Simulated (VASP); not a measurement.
# Al2O3 (P-6m2) in VASP: a series of runs, part 2 of 2

VASP 6.6.1. Earlier steps stand in the parts before.

## Step 3: Single point, LDA

This run uses another cell than the first one, of 14.17 Å³/atom.

INCAR reads:

```
SYSTEM = Al2O3
PREC = Accurate ; ENCUT = 600
EDIFF = 1E-6 ; ISMEAR = -1
SIGMA = 0.1 ; LREAL = .FALSE.
LASPH = .TRUE. ; NELM = 120
ALGO = Normal ; ISIF = 2
LWAVE = .FALSE. ; LCHARG = .TRUE.
GGA = CA ; LELF = .TRUE.
LVHAR = .TRUE. ; NBANDS = 20
GGA_COMPAT = .FALSE.
```

KPOINTS reads:

```
regular mesh
0
G
  12 12 2
  0 0 0
```

POSCAR reads:

```
Al2O3
1.0
    2.9347163855      0.0000000000      0.0000000000
   -1.4673576840      2.5415392248      0.0000000000
    0.0000000000      0.0000000000      9.4998743038
Al O
2 3
Direct
    0.0000000000      0.0000000000      0.1499920000
    0.0000000000      0.0000000000      0.8500080000
    0.3333333333      0.6666666667      0.2223170000
    0.6666666667      0.3333333333      0.0000000000
    0.3333333333      0.6666666667      0.7776830000
```

Potentials or basis: VASP PAW LDA potentials, release 64 (Al, O).

Run with:

```bash
> cat potpaw_LDA.64/Al/POTCAR potpaw_LDA.64/O/POTCAR > POTCAR
> mpirun -np 1 vasp_std > vasp.out
```

OUTCAR:

```text
SYSTEM = Al2O3
   PREC = Accurate
   ENCUT = 600
   EDIFF = 1E-6
   ISMEAR = -1
   LREAL = .FALSE.
   LASPH = .TRUE.
   NELM = 120
   ISIF = 2
   GGA = CA

 ion  position               nearest neighbor table
   1  0.000  0.000  0.150-   3 1.83   3 1.83   3 1.83   4 2.21   4 2.21   4 2.21   2 2.85
   2  0.000  0.000  0.850-   5 1.83   5 1.83   5 1.83   4 2.21   4 2.21   4 2.21   1 2.85
   3  0.333  0.667  0.222-   1 1.83   1 1.83   1 1.83
   4  0.667  0.333  0.000-   1 2.21   2 2.21   1 2.21   2 2.21   1 2.21   2 2.21
   5  0.333  0.667  0.778-   2 1.83   2 1.83   2 1.83

  LATTYP: Found a hexagonal cell.
 ALAT       =     2.9347163855
 C/A-ratio  =     3.2370672515

  Lattice vectors:

 A1 = (   2.9347163855,   0.0000000000,   0.0000000000)
 A2 = (  -1.4673576840,   2.5415392248,   0.0000000000)
 A3 = (   0.0000000000,   0.0000000000,   9.4998743038)

Analysis of symmetry for initial positions (statically):
=====================================================================
 Subroutine PRICEL returns:
 Original cell was already a primitive cell.

[... 176 lines left out ...]

 val. band max:        0.2265924323   @ k =   0.1667  -0.0000   0.0000
 cond. band min:       4.5281197641   @ k =   0.0000   0.0000   0.0000
 fundamental gap:      4.3015273317
 Fermi energy:         2.5699216920

 k-point     1 :       0.0000    0.0000    0.0000
  band No.  band energies     occupation
      1     -17.8813      2.00000
      2     -16.9697      2.00000
      3     -15.7926      2.00000
      4      -4.5544      2.00000
      5      -1.8328      2.00000
      6      -1.2010      2.00000
[... 541 lines left out ...]
     19      12.4937      0.00000
     20      13.7101      0.00000

 [... further k-points ...]

------------------------ aborting loop because EDIFF is reached ----------------------------------------

  FORCE on cell =-STRESS in cart. coord.  units (eV):
  Direction    XX          YY          ZZ          XY          YZ          ZX
  --------------------------------------------------------------------------------------
  -------------------------------------------------------------------------------------
  Total       -6.3953982     -6.3953997     -4.0455206     -0.0000013     -0.0000000      0.0000000
  in kB     -144.6096791   -144.6097111    -91.4753734     -0.0000289     -0.0000000      0.0000000
  external PRESSURE =    -126.8982545 kB  Pullay stress =       0.0000000 kB

 VOLUME and BASIS-vectors are now :
 -----------------------------------------------------------------------------
  energy-cutoff  :      600.00
  volume of cell :       70.86
      direct lattice vectors                 reciprocal lattice vectors
     2.934716385  0.000000000  0.000000000     0.340748430  0.196731108  0.000000000
    -1.467357684  2.541539225  0.000000000     0.000000000  0.393462352  0.000000000
     0.000000000  0.000000000  9.499874304     0.000000000  0.000000000  0.105264551

 POSITION                                       TOTAL-FORCE (eV/Angst)
 -----------------------------------------------------------------------------------
      0.00000      0.00000      1.42491        -0.000000      0.000000      0.168339
      0.00000      0.00000      8.07497        -0.000000      0.000000     -0.168339
      0.00000      1.69436      2.11198         0.000000      0.000000     -1.036600
      1.46736      0.84718      0.00000        -0.000000      0.000000      0.000000
      0.00000      1.69436      7.38789        -0.000000      0.000000      1.036600
 -----------------------------------------------------------------------------------
    total drift:                                0.000023     -0.000013      0.000000

  FREE ENERGIE OF THE ION-ELECTRON SYSTEM (eV)
  ---------------------------------------------------
  free  energy   TOTEN  =       -39.8909924122 eV

  energy  without entropy=      -39.8909924120  energy(sigma->0) =      -39.89099241
```

OSZICAR:

```text
N       E                     dE             d eps       ncg     rms          rms(c)
DAV:   1     0.123998091340E+03    0.12400E+03   -0.12906E+04  1520   0.119E+03
DAV:   2    -0.347149397682E+02   -0.15871E+03   -0.15458E+03  1880   0.255E+02
DAV:   3    -0.443325878240E+02   -0.96176E+01   -0.95774E+01  1972   0.642E+01
DAV:   4    -0.444297357775E+02   -0.97148E-01   -0.97114E-01  1924   0.715E+00
DAV:   5    -0.444310271481E+02   -0.12914E-02   -0.12913E-02  1912   0.792E-01    0.124E+01
DAV:   6    -0.400610389930E+02    0.43700E+01   -0.14618E+01  1660   0.266E+01    0.473E+00
DAV:   7    -0.399745859652E+02    0.86453E-01   -0.43039E-01  1784   0.462E+00    0.246E+00
DAV:   8    -0.399049053163E+02    0.69681E-01   -0.59571E-02  1916   0.213E+00    0.872E-01
DAV:   9    -0.398898181476E+02    0.15087E-01   -0.14734E-02  2012   0.109E+00    0.170E-01
DAV:  10    -0.398897785794E+02    0.39568E-04   -0.27543E-03  1828   0.352E-01    0.135E-01
DAV:  11    -0.398906275684E+02   -0.84899E-03   -0.28632E-03  1784   0.494E-01    0.858E-02
DAV:  12    -0.398908195750E+02   -0.19201E-03   -0.48857E-04  1744   0.155E-01    0.564E-02
DAV:  13    -0.398909858710E+02   -0.16630E-03   -0.32160E-04  1756   0.119E-01    0.221E-02
DAV:  14    -0.398909919695E+02   -0.60985E-05   -0.20058E-05  1968   0.417E-02    0.724E-03
DAV:  15    -0.398909924122E+02   -0.44269E-06   -0.44109E-06  1864   0.149E-02
   1 F= -.39890992E+02 E0= -.39890992E+02  d E =-.169681E-09
```

Run time: 83 s. Hardware: 1 thread of Intel Xeon 8481C, shared host; peak memory 0.19 GiB.

What came out:

| Property | Result |
| --- | --- |
| Free energy | -39.8910 eV |
| Pressure | -12.7 GPa |
| Largest force | 1.037 eV/Å |
| Band gap on the k mesh | 4.30 eV (least direct gap 4.52 eV) |

Forces in eV/Å, atoms in the order of the input:
```
Al   0.000  0.000  0.168
Al   0.000  0.000 -0.168
O    0.000  0.000 -1.037
O    0.000  0.000  0.000
O    0.000  0.000  1.037
```

Stress tensor (GPa, compression positive):
```
-14.46   0.00   0.00
  0.00 -14.46   0.00
  0.00   0.00  -9.15
```

Levels at points of the mesh, in eV from the valence-band top:
```
           k point  band 9  band 10  band 11  band 12  band 13  band 14  band 15  band 16
(0.00, 0.00, 0.00)   -1.25    -0.49    -0.49    -0.22     4.30     7.13     7.15     8.95
(0.50, 0.00, 0.00)   -1.95    -0.93    -0.77    -0.54     7.29     8.13     8.52    10.42
(0.00, 0.00, 0.50)   -1.25    -0.49    -0.49    -0.26     4.40     6.64     7.47     9.15
(0.50, 0.00, 0.50)   -1.95    -0.93    -0.77    -0.53     7.30     8.10     8.56    10.25
```

Caveat: the stress differs along the axes, from -14 to -9 GPa; forces of over 1 eV/Å act on the atoms, so gaps and moduli don't describe the material at rest. A k mesh can miss the band edges.
